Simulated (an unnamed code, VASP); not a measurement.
## CuO2: VASP beside the unnamed code

```xyz
6
Lattice="1.4582 -5.3790 0.0000 1.4582 5.3790 0.0000 0.0000 0.0000 4.4836" Properties=species:S:1:pos:R:3 pbc="T T T"
Cu    1.4582   -3.5797    1.1209
Cu    1.4582    3.5797    3.3627
O     1.4582    0.5539    1.1209
O     1.4582   -0.5539    3.3627
O     1.4582    3.1087    1.1209
O     1.4582   -3.1087    3.3627
```

Alike in both runs: task single point; functional PBE; k mesh 14 × 14 × 8; occupations gaussian, width 0.1 eV; no spin polarisation.

|  | VASP | unnamed code |
| --- | --- | --- |
| version | VASP 6.6.1 | unnamed code |
| potentials or method | VASP PAW PBE potentials, release 64 (Cu, O) | scalar-relativistic, plane waves, PAW |
| plane-wave cutoff (eV) | 520 | 420 |
| valence electrons in the cell | 46 | 62 |

```tsv
	VASP	unnamed code	unnamed code less VASP
gap on the k mesh at the Fermi level (eV)	none	none	-
pressure (GPa)	-12.2	-12.9	-0.70
traceless stress, the component that is largest in VASP (GPa)	3.94	5.03	+1.098
rms of the force components (eV/Å)	0.405	0.454	+0.0492
```

Atom by atom the forces differ by 0.054 eV/Å (rms over components). A gap of «none» marks a metal or a gap that the smearing closes. The functional is the same, so the differences come from potentials, cutoffs and numerics. VASP's potentials hold 46 valence electrons a cell and the unnamed code's 62, so a difference there can come from the potentials and not from the codes.

How long it took:

|  | VASP | unnamed code |
| --- | --- | --- |
| wall time | not given | 40 s |
| run on | 1 core | 1 thread |
| processor | Intel Xeon Platinum 8259CL (Skylake/Cascade Lake) | Intel Xeon Platinum 8259CL (Skylake/Cascade Lake) |
| launch command | `mpirun -np 1 vasp_std > vasp.out` | `dft run input.yaml --threads 1 --pin off --max-ram 2560MiB --backend cpu --events-out ev --progress --plain --runs-dir out` |

Each time is that of a single run on a host shared with other jobs, which can slow it. A run may also have computed things that aren't shown. The unnamed code was a development build.
